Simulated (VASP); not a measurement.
# K5Ni4O8 (a cell with a defect) in VASP: single point with PBEsol

Aim: the single point of K5Ni4O8 (a cell with a defect) with PBEsol.

Everything below comes from runs of VASP 6.6.1. Logs are shortened: lines on timing, memory, paths and dates and some standing lists are left out, and cuts for length are marked.

### 1 The cell of the first run

The cell holds a defect, 17 atoms: a = 5.490 Å, b = 5.490 Å, c = 10.666 Å, α = 90.00°, β = 90.00°, γ = 112.50°.

### 2 Single point, PBEsol, collinear spin, ferromagnetic start

INCAR

```
ALGO = Normal
EDIFF = 1E-6
ENCUT = 520
GGA = PS
ISIF = 2
ISMEAR = -1
ISPIN = 2
LASPH = T
LCHARG = F
LMAXMIX = 4
LORBIT = 11
LREAL = Auto
LWAVE = F
MAGMOM = 0 0 0 0 0 0.8 0.8 0.8 0.8 0 0 0 0 0 0 0 0
NBANDS = 84
NELM = 150
PREC = Accurate
SIGMA = 0.05
```

KPOINTS

```
k-points
0
Gamma
  2 2 1
```

POSCAR

```
K5Ni4O8
1.0
    3.0502000000     -4.5652000000      0.0000000000
    3.0502000000      4.5652000000      0.0000000000
    0.0000000000      0.0000000000     10.6656000000
K Ni O
5 4 8
Direct
    0.3080664811      0.7047851352      0.2056424392
    0.6674729874      0.2884315434      0.7301980198
    0.6304559022      0.3433490942      0.0378506601
    0.3424279302      0.6967826134      0.5980910591
    0.6638112516      0.3795301686      0.3800161266
    0.0260568290     -0.0170738115      0.0082320732
   -0.0172184415     -0.0064193527      0.5084008401
    0.9653942611      0.0310649875      0.2796279628
    0.0438064993      0.9541280624      0.7557662016
    0.8503252072      0.7725191965      0.8764720222
    0.0948341992      0.2691091488      0.4120912091
    0.8430931266      0.8027005918      0.1491055356
    0.2530613835      0.1428142968      0.6111048605
    0.2002332793      0.2047237726      0.1612755026
    0.8504680964      0.7323133606      0.6183993399
    0.2268692812      0.1634985636      0.8851166367
    0.7094349101      0.8970499106      0.3861761176
```

Potentials or basis: VASP PAW PBE potentials, release 64 (K_sv, Ni, O).

Launch:

```bash
> cat potpaw_PBE.64/K_sv/POTCAR potpaw_PBE.64/Ni/POTCAR potpaw_PBE.64/O/POTCAR > POTCAR
> mpirun -np 1 vasp_std > vasp.out
```

OUTCAR:

```text
EDIFF = 1E-6
   ENCUT = 520
   GGA = PS
   ISIF = 2
   ISMEAR = -1
   ISPIN = 2
   LASPH = T
   LORBIT = 11
   LREAL = Auto
   NELM = 150
   PREC = Accurate

 ion  position               nearest neighbor table
   1  0.308  0.705  0.206-  14 2.62  17 2.81  12 2.84  12 2.87   8 3.15   6 3.31   3 3.60   5 3.62
                             3 3.73   5 3.78
   2  0.667  0.288  0.730-  13 2.46  15 2.55  16 2.79   9 3.22   9 3.26   3 3.31   4 3.36   4 3.64
                             5 3.77   4 3.79
   3  0.630  0.343  0.038-  14 2.55  16 2.62  12 2.62  10 2.79   6 3.16   2 3.31   6 3.36   1 3.60
                             5 3.66   1 3.73
   4  0.342  0.697  0.598-  13 2.68  15 2.73  15 2.79   9 3.05   7 3.15   2 3.36   7 3.40   2 3.64
                             5 3.73   2 3.79
   5  0.664  0.380  0.380-  11 2.68  17 2.76  17 2.76   8 3.16   7 3.43   1 3.62   3 3.66   4 3.73
                             2 3.77   1 3.78
   6  0.026  0.983  0.008-  16 1.76  10 1.84  12 1.87  14 2.04   9 2.70   8 2.94   3 3.16   1 3.31
                             3 3.36
   7  0.983  0.994  0.508-  11 1.73  13 1.77  15 1.78  17 1.90   8 2.45   9 2.68   4 3.15   4 3.40
                             5 3.43
   8  0.965  0.031  0.280-  17 1.74  14 1.80  12 1.82  11 1.87   7 2.45   6 2.94   1 3.15   5 3.16

   9  0.044  0.954  0.756-  10 1.72  16 1.83  15 1.94  13 1.97   7 2.68   6 2.70   4 3.05   2 3.22
                             2 3.26
  10  0.850  0.773  0.876-   9 1.72   6 1.84   3 2.79
  11  0.095  0.269  0.412-   7 1.73   8 1.87   5 2.68
  12  0.843  0.803  0.149-   8 1.82   6 1.87   3 2.62   1 2.84   1 2.87
  13  0.253  0.143  0.611-   7 1.77   9 1.97   2 2.46   4 2.68
  14  0.200  0.205  0.161-   8 1.80   6 2.04   3 2.55   1 2.62
  15  0.850  0.732  0.618-   7 1.78   9 1.94   2 2.55   4 2.73   4 2.79
  16  0.227  0.163  0.885-   6 1.76   9 1.83   3 2.62   2 2.79
  17  0.709  0.897  0.386-   8 1.74   7 1.90   5 2.76   5 2.76   1 2.81

  LATTYP: Found a base centered orthorhombic cell.
 ALAT       =     6.1004000000
 B/A-ratio  =     1.4966887417
 C/A-ratio  =     1.7483443709

  Lattice vectors:

 A1 = (   3.0502000000,  -4.5652000000,   0.0000000000)
 A2 = (   3.0502000000,   4.5652000000,   0.0000000000)
 A3 = (   0.0000000000,   0.0000000000,  10.6656000000)

Analysis of symmetry for initial positions (statically):
=====================================================================
 Subroutine PRICEL returns:
 Original cell was already a primitive cell.

 Routine SETGRP: Setting up the symmetry group for a
 base centered orthorhombic supercell.

 Subroutine GETGRP returns: Found  1 space group operations
 (whereof  1 operations were pure point group operations)
 out of a pool of  8 trial point group operations.

The static configuration has the point symmetry C_1 .

[... 180 lines left out ...]

  energy without entropy =      -90.91618368  energy(sigma->0) =      -90.95698282

 E-fermi :   1.4631     XC(G=0):  -8.9815

 val. band max:        1.4312525379   @ k =   0.0000   0.0000   0.0000
 cond. band min:       1.4892768478   @ k =   0.5000   0.0000   0.0000
 fundamental gap:      0.0580243100
 Fermi energy:         1.4631126877

 spin component 1

 k-point     1 :       0.0000    0.0000    0.0000
  band No.  band energies     occupation
      1     -28.0928      1.00000
      2     -28.0340      1.00000
      3     -27.9849      1.00000
      4     -27.9089      1.00000
      5     -27.8304      1.00000
      6     -17.1623      1.00000
[... 313 lines left out ...]
     77       6.6665      0.00000
     78       6.9154      0.00000
 Fermi energy:         1.4631126877

 spin component 2

 k-point     1 :       0.0000    0.0000    0.0000
  band No.  band energies     occupation
      1     -28.0930      1.00000
      2     -28.0342      1.00000
      3     -27.9852      1.00000
      4     -27.9077      1.00000
      5     -27.8296      1.00000
      6     -17.0981      1.00000
[... 313 lines left out ...]
     77       6.6799      0.00000
     78       6.9265      0.00000
 [bands above 78 left out]

------------------------ aborting loop because EDIFF is reached ----------------------------------------

  FORCE on cell =-STRESS in cart. coord.  units (eV):
  Direction    XX          YY          ZZ          XY          YZ          ZX
  --------------------------------------------------------------------------------------
  -------------------------------------------------------------------------------------
  Total        2.1051729     -1.1216501     -6.4182763     -0.4623288     -0.9241626     -4.6853237
  in kB       11.3552038     -6.0501279    -34.6198819     -2.4937797     -4.9848898    -25.2724167
  external PRESSURE =      -9.7716020 kB  Pullay stress =       0.0000000 kB

 VOLUME and BASIS-vectors are now :
 -----------------------------------------------------------------------------
  energy-cutoff  :      520.00
  volume of cell :      297.03
      direct lattice vectors                 reciprocal lattice vectors
     3.050200000 -4.565200000  0.000000000     0.163923677 -0.109524227  0.000000000
     3.050200000  4.565200000  0.000000000     0.163923677  0.109524227  0.000000000
     0.000000000  0.000000000 10.665600000     0.000000000  0.000000000  0.093759376

 POSITION                                       TOTAL-FORCE (eV/Angst)
 -----------------------------------------------------------------------------------
      3.08940      1.81110      2.19330         0.087082     -0.185398      0.152668
      2.91570     -1.73040      7.78800         0.364444      0.015947      0.353782
      2.97030     -1.31070      0.40370         0.305774      0.007484     -0.151755
      3.16980      1.61770      6.37900        -0.303626     -0.631331     -0.401957
      3.18240     -1.29780      4.05310        -0.193278      0.396591      0.284548
      3.07760      4.36830      0.08780        -0.071269      0.249972      2.509218
[... 9 lines left out ...]
      1.19070     -0.28930      9.44030         0.304247     -0.037411     -0.732349
      4.90010      0.85650      4.11880        -1.531603     -0.339371      1.243780
 -----------------------------------------------------------------------------------
    total drift:                               -0.011481     -0.005858      0.011786

  FREE ENERGIE OF THE ION-ELECTRON SYSTEM (eV)
  ---------------------------------------------------
  free  energy   TOTEN  =       -90.9977819565 eV

  energy  without entropy=      -90.9161836822  energy(sigma->0) =      -90.95698282

 total charge

# of ion       s       p       d       tot
------------------------------------------
    1        1.958   5.568   0.035   7.562
    2        1.960   5.570   0.045   7.575
    3        1.959   5.570   0.042   7.572
    4        1.958   5.572   0.038   7.568
    5        1.957   5.569   0.034   7.560
    6        0.509   0.613   8.266   9.389
[... 9 lines left out ...]
   16        1.566   3.373   0.000   4.939
   17        1.564   3.390   0.000   4.954
--------------------------------------------------
tot         24.453  57.621  33.401 115.475

 magnetization (x)

# of ion       s       p       d       tot
------------------------------------------
    1        0.000  -0.000  -0.000  -0.000
    2       -0.000  -0.000  -0.000  -0.000
    3        0.000  -0.000  -0.000  -0.000
    4       -0.000   0.001  -0.000   0.000
    5        0.000   0.001   0.000   0.001
    6       -0.000   0.001  -0.162  -0.161
[... 9 lines left out ...]
   16       -0.001  -0.085   0.000  -0.086
   17        0.000   0.019   0.000   0.020
--------------------------------------------------
tot          0.002   0.245   0.453   0.700
```

OSZICAR:

```text
N       E                     dE             d eps       ncg     rms          rms(c)
DAV:   1     0.157311201735E+04    0.15731E+04   -0.58853E+04  1344   0.163E+03
DAV:   2     0.173436088006E+03   -0.13997E+04   -0.13049E+04  1396   0.465E+02
DAV:   3    -0.957399843953E+02   -0.26918E+03   -0.26065E+03  1616   0.206E+02
[... 32 lines left out ...]
DAV:  36    -0.909977440851E+02   -0.11085E-04   -0.36490E-04  1800   0.830E-02    0.896E-02
DAV:  37    -0.909977587343E+02   -0.14649E-04   -0.23816E-04  1768   0.731E-02    0.501E-02
DAV:  38    -0.909977723039E+02   -0.13570E-04   -0.49524E-05  1768   0.389E-02    0.416E-02
DAV:  39    -0.909977788236E+02   -0.65197E-05   -0.39942E-05  1776   0.401E-02    0.318E-02
DAV:  40    -0.909977812348E+02   -0.24112E-05   -0.17403E-05  1724   0.272E-02    0.190E-02
DAV:  41    -0.909977819565E+02   -0.72172E-06   -0.49490E-06  1096   0.135E-02
   1 F= -.90997782E+02 E0= -.90956983E+02  d E =-.815983E-01  mag=     0.7489
```

It took 19 min on 1 thread of AMD EPYC 7R13 (Zen 3), shared host; peak memory 0.53 GiB.

Results:

| Property | Result |
| --- | --- |
| Free energy | -90.9978 eV |
| Pressure | -1.0 GPa |
| Largest force | 2.523 eV/Å |
| Band gap on the k mesh | 0.06 eV |
| Net moment | 0.75 μB per cell |
| Site moments | K -0.00, +0.00 (each value once); Ni -0.16, +0.41, -0.07, +0.26; O +0.13, +0.09, -0.10, +0.08, +0.01, +0.10, -0.09, +0.02 μB |
| Valence electrons inside the program's atomic spheres | K 7.56, 7.58, 7.57 (each value once); Ni 9.39, 9.67, 9.63, 9.46; O 4.93, 4.94, 4.92, 4.95 (each value once) |

Forces on the atoms (eV/Å):
```
K    0.087 -0.185  0.153
K    0.364  0.016  0.354
K    0.306  0.007 -0.152
K   -0.304 -0.631 -0.402
K   -0.193  0.397  0.285
Ni  -0.071  0.250  2.509
Ni  -0.551  1.065 -0.270
Ni   1.249  0.480 -1.227
Ni   0.773 -0.074 -2.276
O   -0.750  0.006  1.256
O    1.011 -0.005 -1.507
O   -0.674 -0.045 -0.619
O   -0.524 -0.298  1.797
O    0.084 -0.508 -1.330
O    0.420 -0.098  0.918
O    0.304 -0.037 -0.732
O   -1.532 -0.339  1.244
```

Caveat: the k points lie up to 0.62 Å⁻¹ apart; semilocal functionals underestimate gaps, and a narrow one can read as zero; the PAW data sets were made with another functional, which shifts forces and pressure a little.
